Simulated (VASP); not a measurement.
Wanted: the native input for a VASP 6.6.1 run.

| Quantity | Value |
| --- | --- |
| Task | single point |
| Functional | PBEsol |
| Dispersion | D4 |
| Potentials or basis | VASP PAW PBE potentials, release 64 (Re) |
| Cutoff | 600 eV |
| k mesh | 18 × 18 × 10 |
| Occupations | gaussian, width 0.1 eV |
| Spin | no spin polarisation |
| Dipole correction | no |
| Further INCAR settings | ALGO = Normal; EDIFF = 1e-06; NBANDS = 14 |

The structure of Re lies in POSCAR:

```
Re
1.0
    2.7408043504      0.0000000000      0.0000000000
   -1.3704021752      2.3736061942      0.0000000000
    0.0000000000      0.0000000000      4.4278531203
Re
2
Direct
    0.3333333333      0.6666666667      0.2500000000
    0.6666666667      0.3333333333      0.7500000000
```

These files were run (other wordings do the same):

INCAR

```
PREC = Accurate
ENCUT = 600
EDIFF = 1E-6
ISMEAR = 0
SIGMA = 0.1
LREAL = F
LASPH = T
NELM = 120
ALGO = Normal
ISIF = 2
LWAVE = F
LCHARG = F
GGA = PS
IVDW = 13
NBANDS = 14
GGA_COMPAT = F
```

KPOINTS

```
regular mesh
0
Gamma
  18 18 10
```

Potentials or basis: VASP PAW PBE potentials, release 64 (Re).

The run is started by

```console
$ cat potpaw_PBE.64/Re/POTCAR > POTCAR
$ mpirun -np 1 vasp_std > vasp.out
```

It gave:

```yaml
Pressure: 0.2 GPa
Band_gap_on_the_k_mesh: zero (bands 7 and 8 overlap by 3.30 eV)
Dispersion_energy_per_atom: -0.420 eV
```

Caveat: the PAW data sets were made with another functional, which shifts forces and pressure a little; spin-orbit coupling is left out, which moves the levels of the heavy elements.

It took 74 s on 1 thread of Intel(R) Xeon(R) Processor (Emerald Rapids), on a shared host, peak memory 0.23 GiB.
